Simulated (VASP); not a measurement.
CaBe3, 4 atoms in the cell. Symmetry: Pm-3m, No. 221, cubic system. Conventional cell: a = 3.916 Å, b = 3.916 Å, c = 3.916 Å, α = 90.00°, β = 90.00°, γ = 90.00°. Within 3.6 Å of Ca (site symmetry m-3m) lie 12 Be at 2.77 Å. Be (site symmetry 4/mmm) has 4 Ca at 2.77 Å and 8 Be at 2.77 Å within 3.6 Å. 

```yaml
Program: VASP 6.6.1
Task: single point
Functional: LDA
Potentials_or_basis: VASP PAW LDA potentials, release 64 (Ca_sv, Be)
Cutoff: 600 eV
k_mesh: 11 × 11 × 11
Occupations: fermi-dirac, width 0.1 eV
Spin: no spin polarisation
Dipole_correction: no
Further_INCAR_settings: ALGO = Normal; EDIFF = 1e-06; NBANDS = 16
```

Potentials or basis: VASP PAW LDA potentials, release 64 (Ca_sv, Be).

The run is started by

```sh
$ cat potpaw_LDA.64/Ca_sv/POTCAR potpaw_LDA.64/Be/POTCAR > POTCAR
$ mpirun -np 1 vasp_std > vasp.out
```

Hardware: 1 thread of Intel Xeon 8481C (shared host).

Estimate the wall time of this run.

It took 42 s on 1 thread of Intel Xeon 8481C (shared host), peak memory 0.19 GiB. Counts: scf iterations 12, k points 56.
